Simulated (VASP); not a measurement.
Wanted: the native input for a VASP 6.6.1 run.

| Quantity | Value |
| --- | --- |
| Task | single point |
| Functional | PBE |
| Potentials or basis | VASP PAW PBE potentials, release 64 (Ta_sv_GW, O, F) |
| Cutoff | 520 eV |
| k mesh | 1 × 1 × 1 |
| Occupations | gaussian, width 0.01 eV |
| Spin | no spin polarisation |
| Dipole correction | no |
| Further INCAR settings | ALGO = Normal; EDIFF = 1e-06; NBANDS = 28; NELMDL = -8 |

The structure of TaOF3 lies in POSCAR:

```
TaOF3
1.0
   11.8700000000      0.0000000000      0.0000000000
    0.0000000000     12.1100000000      0.0000000000
    0.0000000000      0.0000000000     11.2100000000
Ta O F
1 1 3
Direct
    0.5033614200      0.4999289800      0.5051231000
    0.6212165100      0.4999289800      0.4161222100
    0.5125518100      0.6282634200      0.5984870700
    0.3791069900      0.4999289800      0.4014273000
    0.5125518100      0.3715937200      0.5984870700
```

The input as run:

INCAR

```
ALGO = Normal ; EDIFF = 1E-6
ENCUT = 520 ; GGA = PE
GGA_COMPAT = False ; ISIF = 2
ISMEAR = 0 ; LASPH = True
LCHARG = False ; LREAL = False
LWAVE = False ; NBANDS = 28
NELM = 120 ; NELMDL = -8
PREC = Accurate ; SIGMA = 0.01
```

KPOINTS

```
k-points
0
Gamma
  1 1 1
```

Potentials or basis: VASP PAW PBE potentials, release 64 (Ta_sv_GW, O, F).

Run with:

```console
$ cat potpaw_PBE.64/Ta_sv_GW/POTCAR potpaw_PBE.64/O/POTCAR potpaw_PBE.64/F/POTCAR > POTCAR
$ mpirun -np 1 vasp_gam > vasp.out
```

It gave:

| Item | Value |
| --- | --- |
| Largest force | 0.406 eV/Å |
| Gap between the frontier levels | 6.02 eV |

Caveat: spin-orbit coupling is left out, which moves the levels of the heavy elements.

Wall time 3.9 min on 1 thread of Intel(R) Xeon(R) Platinum 8259CL CPU @ 2.50GHz (Skylake/Cascade Lake), on a shared host, peak memory 1.1 GiB.
